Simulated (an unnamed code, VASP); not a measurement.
**One calculation of C, two programs**

File INCAR:

```
ALGO     = Normal         # electronic algorithm
EDIFF    = 1E-6           # SCF threshold, eV
EDIFFG   = -0.005         # ionic threshold
ENCUT    = 600            # plane-wave cutoff, eV
GGA      = PE             # functional
IBRION   = 2              # ionic algorithm
ISIF     = 3              # what is computed and relaxed
ISMEAR   = -1             # smearing method
LASPH    = T              # aspherical terms in the spheres
LCHARG   = F              # write CHGCAR
LREAL    = F              # projectors in reciprocal space
LWAVE    = F              # write WAVECAR
NELM     = 80             # most SCF steps
NSW      = 100            # ionic steps
PREC     = Accurate       # precision mode
SIGMA    = 0.03           # smearing width, eV
```

File KPOINTS:

```
k-points
0
Gamma
  16 16 16
```

Contents of POSCAR:

```
C
1.0
   -1.4062500000      1.4062500000      1.4062500000
    1.4062500000     -1.4062500000      1.4062500000
    1.4062500000      1.4062500000     -1.4062500000
C
1
Direct
    0.0000000000      0.0000000000      0.0000000000
```

Input for the unnamed code:

```yaml
crystal:
  lattice:
    - [-1.40625, 1.40625, 1.40625]
    - [1.40625, -1.40625, 1.40625]
    - [1.40625, 1.40625, -1.40625]
  atoms:
    - { symbol: C, position: [0.0, 0.0, 0.0] }
kpoints:
  mp_grid: { grid: [16, 16, 16] }
scf:
  occupations: { method: fermi_dirac, width: 0.03 }
hamiltonian:
  xc: pbe
  pseudopotentials: { kind: paw }
output:
  forces: true
  stress: true
relax:
  f_tol: 0.005
  max_steps: 80
  cell: {}
```

Alike in both runs: task relaxation of cell and atoms; functional PBE; k mesh 16 × 16 × 16; occupations fermi-dirac, width 0.03 eV; no spin polarisation.

```csv
,VASP,unnamed code
version,VASP 6.6.1,unnamed code
potentials or method,"VASP PAW PBE potentials, release 64 (C)","PAW with the unnamed code's default frozen-core files, scalar-relativistic"
plane-wave cutoff (eV),600,420
valence electrons in the cell,4,4
```

|  | VASP | unnamed code | unnamed code less VASP |
| --- | --- | --- | --- |
| relaxed volume (Å³/atom) | 6.64 | 6.64 | -0.001 |
| relaxed cell length with the largest relative difference (Å) | 2.051 | 2.051 | -0.0001 |

Noted on VASP's run: the volume moved by over 15 %.
